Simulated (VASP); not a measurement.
**Pt: elastic constants with LDA**

Pt:

```
Pt
1.0
     0.00000    1.96090    1.96090
     1.96090    0.00000    1.96090
     1.96090    1.96090    0.00000
Pt
1
Direct
  0.00000 0.00000 0.00000
```

| Item | Value |
| --- | --- |
| Program | VASP 6.6.1 |
| Task | elastic constants |
| Functional | LDA |
| Potentials or basis | VASP PAW LDA potentials, release 64 (Pt) |
| Cutoff | 600 eV |
| k mesh | 9 × 9 × 9 |
| Occupations | fermi-dirac, width 0.05 eV |
| Spin | no spin polarisation |
| Dipole correction | no |
| Ions in elastic constants | relaxed |
| Further INCAR settings | ALGO = Normal; EDIFF = 1e-08; IBRION = 6; POTIM = 0.015; NSW = 1; ISIF = 3 |

| Quantity | Value |
| --- | --- |
| Elastic constants C11, C12, C44 | 367, 233, 73 GPa |
| Voigt bulk modulus | 277 GPa |

Elastic tensor in Voigt notation (GPa, in the Cartesian axes of the cell as first typed):
```
367 233 233   0   0   0
233 367 233   0   0   0
233 233 367   0   0   0
  0   0   0  73   0   0
  0   0   0   0  73   0
  0   0   0   0   0  73
```

Clamped-ion elastic tensor (GPa):
```
367 233 233   0   0   0
233 367 233   0   0   0
233 233 367   0   0   0
  0   0   0  73   0   0
  0   0   0   0  73   0
  0   0   0   0   0  73
```

Wall time 89 s on 1 thread of Intel(R) Xeon(R) Platinum 8488C (Sapphire Rapids), on a shared host, peak memory 0.21 GiB.

Note on the elastic constants: the cell is under a tension of 5.8 GPa (a pressure of −5.8 GPa), the mean of the first three numbers on the first "in kB" line of OUTCAR. By convention, VASP's IBRION = 6 tables give the curvature of the energy in logarithmic strain, while the moduli and stability follow from the slopes of stress against strain. In a stressed cell the two differ by the pressure in the nine constants of the upper-left block (C11, C12, …, C33). So 5.8 GPa was taken from those nine, and the others, such as C44, are unchanged. That makes C11 367 GPa in place of 372, and the Voigt bulk modulus 277 GPa in place of 283.

Caveat: the cell is under stress, which shifts elastic constants.
